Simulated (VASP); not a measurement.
# Ag32Cl31 (a cell with a defect) in VASP: relaxation of the atoms with PBEsol

Aim: the relaxation of the atoms of Ag32Cl31 (a cell with a defect) with PBEsol.

All numbers are computed with VASP 6.6.1; they aren't measurements. Logs are shortened: lines on timing, memory, paths and dates and some standing lists are left out, and cuts for length are marked.

### 1 The cell of the first run

The cell holds a defect, 63 atoms: a = 10.895 Å, b = 10.895 Å, c = 10.895 Å, α = 90.00°, β = 90.00°, γ = 90.00°.

### 2 Relaxation of the atoms, PBEsol

Contents of INCAR:

```
PREC     = Accurate       # precision mode
ENCUT    = 450            # plane-wave cutoff, eV
EDIFF    = 1E-7           # SCF threshold, eV
ISMEAR   = -1             # smearing method
SIGMA    = 0.05           # smearing width, eV
LREAL    = Auto         
LASPH    = True           # aspherical terms in the spheres
NELM     = 120            # most SCF steps
ALGO     = Normal         # electronic algorithm
ISIF     = 2              # what is computed and relaxed
LWAVE    = False          # write WAVECAR
LCHARG   = False          # write CHGCAR
GGA      = PS             # functional
IBRION   = 2              # ionic algorithm
NSW      = 100            # ionic steps
EDIFFG   = -0.03          # ionic threshold
NELECT   = 568.0        
ISYM     = -1           
GGA_COMPAT= False        
NELMIN   = 4            
KPAR     = 1
```

Contents of KPOINTS:

```
explicit points
1
Reciprocal
  0.25000000   0.25000000   0.25000000 1
```

Contents of POSCAR:

```
Ag32Cl31
1.0
   10.8954980000      0.0000000000      0.0000000000
    0.0000000000     10.8954980000      0.0000000000
    0.0000000000      0.0000000000     10.8954980000
Cl Ag
31 32
Direct
    0.2487150000      0.9999830000      0.9997020000
    0.2492280000      0.9990010000      0.4992900000
    0.2491910000      0.4992080000      0.0002850000
    0.7530270000      0.9993840000      0.9981120000
    0.7503110000      0.0005970000      0.4978900000
    0.7527680000      0.5013380000      0.9988820000
    0.7480810000      0.5046010000      0.4998840000
    0.9982050000      0.2491320000      0.9992280000
    0.9991690000      0.2498350000      0.4964370000
    0.9976760000      0.7533760000      0.0010820000
    0.0000330000      0.7498100000      0.4953190000
    0.5016230000      0.2480990000      0.0013170000
    0.5001300000      0.2454580000      0.5015820000
    0.4979270000      0.7466120000      0.0004570000
    0.5022410000      0.7525790000      0.5001360000
    0.0001920000      0.0008100000      0.2501390000
    0.0026570000      0.9987640000      0.7496280000
    0.9991610000      0.4987550000      0.2490890000
    0.0022780000      0.5007690000      0.7524950000
    0.5023510000      0.9986220000      0.2498310000
    0.5006490000      0.9979310000      0.7500170000
    0.4979330000      0.5009740000      0.2499440000
    0.5043170000      0.4955300000      0.7510730000
    0.2500240000      0.2494320000      0.2518730000
    0.2482740000      0.2492640000      0.7507650000
    0.2477490000      0.7509280000      0.2494540000
    0.2478770000      0.7482590000      0.7531860000
    0.7518180000      0.2491200000      0.2471250000
    0.7501450000      0.2501180000      0.7520610000
    0.7491080000      0.7472840000      0.2513560000
    0.7517720000      0.7499300000      0.7494390000
    0.9995280000      0.0010460000      0.9992690000
    0.9976280000      0.0029130000      0.5005860000
    0.0011070000      0.5003030000      0.0027220000
    0.0005270000      0.5008900000      0.5002720000
    0.4967580000      0.0021650000      0.0005610000
    0.5013080000      0.0008940000      0.5000600000
    0.5006730000      0.5018200000      0.9994270000
    0.5003030000      0.4982060000      0.4995430000
    0.2494720000      0.2499480000      0.9972910000
    0.2487590000      0.2515880000      0.4990630000
    0.2482090000      0.7467660000      0.9993290000
    0.2495430000      0.7486890000      0.5013010000
    0.7508860000      0.2476010000      0.0011260000
    0.7478350000      0.2525070000      0.5000530000
    0.7517690000      0.7470880000      0.0008450000
    0.7492140000      0.7518140000      0.5027320000
    0.2518210000      0.0017630000      0.2509320000
    0.2482590000      0.9965750000      0.7504970000
    0.2489370000      0.4973830000      0.2497550000
    0.2513190000      0.4987090000      0.7501490000
    0.7475190000      0.9991560000      0.2489040000
    0.7509840000      0.0007850000      0.7502660000
    0.7502620000      0.5006890000      0.2489240000
    0.7512040000      0.5011570000      0.7513370000
    0.9997450000      0.2521090000      0.2537690000
    0.9991520000      0.2514940000      0.7500070000
    0.9996070000      0.7471810000      0.2516270000
    0.9970950000      0.7467100000      0.7508240000
    0.4985760000      0.2519580000      0.2482600000
    0.5029840000      0.2487300000      0.7487710000
    0.5006520000      0.7513920000      0.2507350000
    0.5018150000      0.7510380000      0.7498770000
```

Potentials or basis: VASP PAW PBE potentials, release 64 (Cl, Ag).

On the command line:

```
$ cat potpaw_PBE.64/Cl/POTCAR potpaw_PBE.64/Ag/POTCAR > POTCAR
$ mpirun -np 8 vasp_std > vasp.out
```

OUTCAR:

```text
PREC = Accurate
   ENCUT = 450
   EDIFF = 1E-7
   ISMEAR = -1
   LREAL = Auto
   LASPH = True
   NELM = 120
   ISIF = 2
   GGA = PS
   IBRION = 2
   NSW = 100
   EDIFFG = -0.03
   NELECT = 568.0
   ISYM = -1
   NELMIN = 4

 ion  position               nearest neighbor table
   1  0.249  1.000  1.000-  36 2.70  32 2.72  49 2.72  40 2.72  48 2.74  42 2.76
   2  0.249  0.999  0.499-  48 2.71  43 2.73  49 2.74  33 2.74  37 2.75  41 2.75
   3  0.249  0.499  0.000-  42 2.70  34 2.70  40 2.72  50 2.72  51 2.73  38 2.74
   4  0.753  0.999  0.998-  32 2.69  53 2.70  44 2.70  52 2.73  46 2.75  36 2.79
   5  0.750  0.001  0.498-  33 2.69  47 2.71  52 2.71  37 2.71  45 2.74  53 2.75
   6  0.753  0.501  0.999-  46 2.68  55 2.70  34 2.71  54 2.72  38 2.75  44 2.76
[... 43 lines left out ...]
  50  0.249  0.497  0.250-  24 2.70  22 2.71   3 2.72  18 2.72  26 2.76
  51  0.251  0.499  0.750-  19 2.71  25 2.72  27 2.72   3 2.73  23 2.76
  52  0.748  0.999  0.249-  20 2.67   5 2.71  28 2.72   4 2.73  30 2.74  16 2.75
  53  0.751  0.001  0.750-   4 2.70  29 2.72  21 2.73  31 2.73  17 2.74   5 2.75
  54  0.750  0.501  0.249-  30 2.69  18 2.71   6 2.72   7 2.73  28 2.74  22 2.75
  55  0.751  0.501  0.751-  23 2.69   6 2.70  31 2.71  29 2.74  19 2.74   7 2.74
  56  1.000  0.252  0.254-   9 2.64  18 2.69  28 2.70  24 2.73  16 2.74   8 2.77
  57  0.999  0.251  0.750-  29 2.71  25 2.71   8 2.72  19 2.72  17 2.75   9 2.76
  58  1.000  0.747  0.252-  11 2.66  26 2.70  18 2.71  30 2.73  10 2.73  16 2.76
  59  0.997  0.747  0.751-  31 2.67  19 2.68  10 2.73  27 2.73  17 2.75  11 2.78
  60  0.499  0.252  0.248-  12 2.69  24 2.71  22 2.71  28 2.76  20 2.76  13 2.76
  61  0.503  0.249  0.749-  23 2.69  29 2.69  13 2.69  21 2.73  12 2.75  25 2.78
  62  0.501  0.751  0.251-  20 2.69  30 2.71  15 2.72  14 2.73  22 2.73  26 2.76
  63  0.502  0.751  0.750-  21 2.69  15 2.72  31 2.72  14 2.73  27 2.77  23 2.78

IMPORTANT INFORMATION: All symmetrisations will be switched off!
NOSYMM: (Re-)initialisation of all symmetry stuff for point group C_1.

----------------------------------------------------------------------------------------

                                     Primitive cell

  volume of cell :    1293.4250

  direct lattice vectors                    reciprocal lattice vectors
    10.895498000  0.000000000  0.000000000     0.091781027  0.000000000  0.000000000
     0.000000000 10.895498000  0.000000000     0.000000000  0.091781027  0.000000000
     0.000000000  0.000000000 10.895498000     0.000000000  0.000000000  0.091781027

  length of vectors
    10.895498000 10.895498000 10.895498000     0.091781027  0.091781027  0.091781027

  position of ions in fractional coordinates (direct lattice)
     0.248715000  0.999983000  0.999702000
     0.249228000  0.999001000  0.499290000
     0.249191000  0.499208000  0.000285000
     0.753027000  0.999384000  0.998112000
     0.750311000  0.000597000  0.497890000
     0.752768000  0.501338000  0.998882000
[... 55 lines left out ...]
     0.500652000  0.751392000  0.250735000
[... 126 lines left out ...]
   LEPSILON=     F    determine dielectric tensor
   LRPA    =     F    only Hartree local field effects (RPA)
 conjugate gradient relaxation of ions
 non-spin polarized calculation
  energy-cutoff  :      450.00
  volume of cell :     1293.43
 maximum number of plane-waves:     28033
 NGX is ok and might be reduce to    80

--------------------------------------- Ionic step        1  -------------------------------------------

 number of electron     568.0000027 magnetization

 Free energy of the ion-electron system (eV)
  ---------------------------------------------------
  ext. energy  EPLUGINS =         0.00000000
  ---------------------------------------------------
  free energy    TOTEN  =      -194.32536999 eV

  energy without entropy =     -194.32535334  energy(sigma->0) =     -194.32536166

------------------------ aborting loop because EDIFF is reached ----------------------------------------

  FORCE on cell =-STRESS in cart. coord.  units (eV):
  Direction    XX          YY          ZZ          XY          YZ          ZX
  --------------------------------------------------------------------------------------
  -------------------------------------------------------------------------------------
  Total      -14.5921913    -14.7318006    -14.7863801     -0.4048391     -0.4349138     -0.4127590
  in kB      -18.0754800    -18.2484154    -18.3160235     -0.5014779     -0.5387316     -0.5112883
  external PRESSURE =     -18.2133063 kB  Pullay stress =       0.0000000 kB
[... 272 lines left out ...]
  FREE ENERGIE OF THE ION-ELECTRON SYSTEM (eV)
  ---------------------------------------------------
  free  energy   TOTEN  =      -194.6600360197 eV

  energy  without entropy=     -194.6600335216  energy(sigma->0) =     -194.66003477

[... ionic steps 4 to 7 ...]

--------------------------------------- Ionic step        8  -------------------------------------------

 number of electron     568.0000077 magnetization

------------------------ aborting loop because EDIFF is reached ----------------------------------------
[... 189 lines left out ...]
--------------------------------------- Ionic step       10  -------------------------------------------

 number of electron     568.0000082 magnetization

 Free energy of the ion-electron system (eV)
  ---------------------------------------------------
  ext. energy  EPLUGINS =         0.00000000
  ---------------------------------------------------
  free energy    TOTEN  =      -194.70741408 eV

  energy without entropy =     -194.70741231  energy(sigma->0) =     -194.70741319

 E-fermi :   4.8353     XC(G=0): -10.4031

 val. band max:        4.0396377501   @ k =   0.2500   0.2500   0.2500
 cond. band min:       5.5571555689   @ k =   0.2500   0.2500   0.2500
 fundamental gap:      1.5175178188
 Fermi energy:         4.8352949751

 k-point     1 :       0.2500    0.2500    0.2500
  band No.  band energies     occupation
      1     -11.1498      2.00000
      2     -11.0023      2.00000
      3     -10.9991      2.00000
      4     -10.9971      2.00000
      5     -10.8871      2.00000
      6     -10.8818      2.00000
[... 288 lines left out ...]
    295       7.7478      0.00000
    296       7.9110      0.00000
 [bands above 296 left out]

------------------------ aborting loop because EDIFF is reached ----------------------------------------

  FORCE on cell =-STRESS in cart. coord.  units (eV):
  Direction    XX          YY          ZZ          XY          YZ          ZX
  --------------------------------------------------------------------------------------
  -------------------------------------------------------------------------------------
  Total      -14.9780344    -14.9884692    -14.9931033     -0.4240501     -0.4367797     -0.4301396
  in kB      -18.5534274    -18.5663532    -18.5720934     -0.5252747     -0.5410429     -0.5328179
  external PRESSURE =     -18.5639580 kB  Pullay stress =       0.0000000 kB
[... 78 lines left out ...]
  FREE ENERGIE OF THE ION-ELECTRON SYSTEM (eV)
  ---------------------------------------------------
  free  energy   TOTEN  =      -194.7074140773 eV

  energy  without entropy=     -194.7074123072  energy(sigma->0) =     -194.70741319

 reached required accuracy - stopping structural energy minimisation
```

Wall time 27 min (8 MPI ranks of Intel Xeon Platinum 8259CL at 2.50GHz (Skylake/Cascade Lake), shared host); peak memory 0.37 GiB.

Results:

| Item | Value |
| --- | --- |
| Free energy | -194.7074 eV |
| Energy gained by relaxing | 6.1 meV/atom |
| Ionic steps | 10 |
| Largest force after relaxing | 0.029 eV/Å |

Forces in eV/Å, atoms in the order of the input:
```
Cl   0.003  0.003 -0.007
Cl   0.002  0.008 -0.006
Cl  -0.008  0.003 -0.008
Cl  -0.004 -0.003 -0.008
Cl   0.005 -0.002  0.001
Cl  -0.005  0.003 -0.002
Cl   0.000 -0.006 -0.003
Cl   0.003 -0.009  0.000
Cl   0.008 -0.003  0.003
Cl  -0.002  0.000 -0.008
Cl   0.002 -0.011  0.008
Cl   0.008 -0.012 -0.002
Cl   0.005 -0.002 -0.008
Cl   0.019  0.006  0.000
Cl   0.005 -0.001 -0.007
Cl  -0.006  0.008 -0.003
Cl  -0.006  0.006  0.003
Cl   0.006  0.009  0.007
Cl   0.002 -0.002  0.002
Cl   0.003  0.006 -0.005
Cl   0.008  0.006  0.013
Cl   0.000 -0.003  0.005
Cl  -0.007  0.006  0.000
Cl  -0.004 -0.003  0.009
Cl  -0.002  0.002  0.003
Cl   0.000 -0.005 -0.001
Cl  -0.005 -0.013  0.003
Cl  -0.004 -0.001  0.000
Cl   0.004 -0.013  0.005
Cl   0.000  0.004 -0.010
Cl  -0.001  0.001  0.009
Ag   0.008 -0.003  0.006
Ag  -0.006 -0.005 -0.003
Ag  -0.004 -0.006 -0.004
Ag   0.025  0.006 -0.009
Ag  -0.001 -0.003 -0.003
Ag   0.006  0.006 -0.003
Ag   0.005 -0.001  0.003
Ag  -0.024  0.003 -0.004
Ag  -0.012  0.002  0.007
Ag   0.000  0.022 -0.007
Ag  -0.008  0.004 -0.001
Ag  -0.007 -0.026 -0.009
Ag   0.000  0.012 -0.002
Ag   0.003 -0.004 -0.003
Ag   0.002  0.003 -0.005
Ag  -0.002 -0.007 -0.003
Ag  -0.001  0.005 -0.004
Ag  -0.003  0.002  0.005
Ag   0.000  0.008  0.022
Ag  -0.010  0.011 -0.015
Ag  -0.004  0.004  0.012
Ag  -0.006 -0.002  0.009
Ag   0.003  0.004 -0.004
Ag  -0.003  0.002  0.006
Ag  -0.002 -0.003 -0.005
Ag  -0.010 -0.003  0.003
Ag  -0.005 -0.002 -0.002
Ag  -0.003  0.002  0.003
Ag   0.007 -0.007  0.003
Ag   0.009 -0.014  0.009
Ag   0.006 -0.005 -0.003
Ag   0.012  0.011  0.006
```

The path:
```tsv
step	energy change (eV)	largest force (eV/Å)	pressure (GPa)
1	0.0000	0.4866	-1.82
2	-0.1175	0.4100	-1.84
3	-0.3347	0.1631	-1.84
4	-0.1223	0.4272	-1.57
5	-0.3651	0.0615	-1.81
6	-0.3652	0.0635	-1.81
7	-0.3715	0.0463	-1.82
8	-0.3769	0.0419	-1.82
9	-0.3794	0.0391	-1.84
10	-0.3820	0.0285	-1.86
```

Final structure:
```cif
data_structure
_symmetry_space_group_name_H-M 'P 1'
_symmetry_Int_Tables_number 1
_cell_length_a 10.8955
_cell_length_b 10.8955
_cell_length_c 10.8955
_cell_angle_alpha 90.000
_cell_angle_beta 90.000
_cell_angle_gamma 90.000
_cell_volume 1293.43
loop_
_atom_site_label
_atom_site_type_symbol
_atom_site_fract_x
_atom_site_fract_y
_atom_site_fract_z
_atom_site_occupancy
Cl1 Cl 0.24985 0.00020 0.00045 1
Cl2 Cl 0.24979 0.99969 0.49995 1
Cl3 Cl 0.25033 0.49827 0.00030 1
Cl4 Cl 0.74953 0.99869 0.99954 1
Cl5 Cl 0.74966 0.00105 0.49958 1
Cl6 Cl 0.75069 0.50002 0.00004 1
Cl7 Cl 0.74998 0.50141 0.50027 1
Cl8 Cl 0.00129 0.25078 0.99988 1
Cl9 Cl 0.00538 0.25837 0.50027 1
Cl10 Cl 0.00140 0.74968 0.00095 1
Cl11 Cl 0.00734 0.74302 0.49937 1
Cl12 Cl 0.49861 0.25272 0.99994 1
Cl13 Cl 0.49373 0.25506 0.49985 1
Cl14 Cl 0.49721 0.74680 0.99981 1
Cl15 Cl 0.49233 0.74384 0.50114 1
Cl16 Cl 0.00079 0.00017 0.25230 1
Cl17 Cl 0.00274 0.99909 0.74740 1
Cl18 Cl 0.00695 0.49930 0.25613 1
Cl19 Cl 0.00705 0.50023 0.74503 1
Cl20 Cl 0.49929 0.99977 0.25072 1
Cl21 Cl 0.49774 0.99923 0.74916 1
Cl22 Cl 0.49200 0.50067 0.25801 1
Cl23 Cl 0.49510 0.49852 0.74230 1
Cl24 Cl 0.25004 0.25590 0.25726 1
Cl25 Cl 0.25008 0.25598 0.74221 1
Cl26 Cl 0.24976 0.74421 0.25624 1
Cl27 Cl 0.24998 0.74143 0.74421 1
Cl28 Cl 0.74954 0.25199 0.25096 1
Cl29 Cl 0.75040 0.25132 0.74886 1
Cl30 Cl 0.74926 0.74734 0.25278 1
Cl31 Cl 0.75022 0.74933 0.74836 1
Ag1 Ag 0.99919 0.00035 0.99958 1
Ag2 Ag 0.00031 0.00083 0.49993 1
Ag3 Ag 0.00103 0.50046 0.00079 1
Ag4 Ag 0.00238 0.50073 0.50105 1
Ag5 Ag 0.50003 0.99974 0.00008 1
Ag6 Ag 0.49932 0.99947 0.50004 1
Ag7 Ag 0.50013 0.49973 0.99998 1
Ag8 Ag 0.49746 0.49921 0.50003 1
Ag9 Ag 0.25032 0.24950 0.99940 1
Ag10 Ag 0.24962 0.25249 0.50000 1
Ag11 Ag 0.24953 0.74857 0.00061 1
Ag12 Ag 0.24991 0.74730 0.50036 1
Ag13 Ag 0.75015 0.24835 0.00012 1
Ag14 Ag 0.74906 0.25200 0.50001 1
Ag15 Ag 0.74921 0.74947 0.00068 1
Ag16 Ag 0.75000 0.75141 0.50070 1
Ag17 Ag 0.25004 0.99974 0.25045 1
Ag18 Ag 0.25049 0.99793 0.74964 1
Ag19 Ag 0.24959 0.50000 0.25282 1
Ag20 Ag 0.25145 0.49813 0.74727 1
Ag21 Ag 0.75029 0.99955 0.24870 1
Ag22 Ag 0.75024 0.00028 0.74951 1
Ag23 Ag 0.74940 0.49954 0.25054 1
Ag24 Ag 0.75196 0.50019 0.74956 1
Ag25 Ag 0.99921 0.24927 0.24960 1
Ag26 Ag 0.99978 0.24875 0.75089 1
Ag27 Ag 0.99874 0.75072 0.24939 1
Ag28 Ag 0.99942 0.75028 0.75096 1
Ag29 Ag 0.50021 0.24968 0.24890 1
Ag30 Ag 0.50102 0.24828 0.75039 1
Ag31 Ag 0.50008 0.75133 0.24973 1
Ag32 Ag 0.50044 0.74921 0.75088 1
```

Caveat: the cell carries a net charge on a neutralising background, which shifts energy and pressure; the cell is charged against a uniform background, so pressure and absolute levels hang on convention; the PAW data sets were made with another functional, which shifts forces and pressure a little.
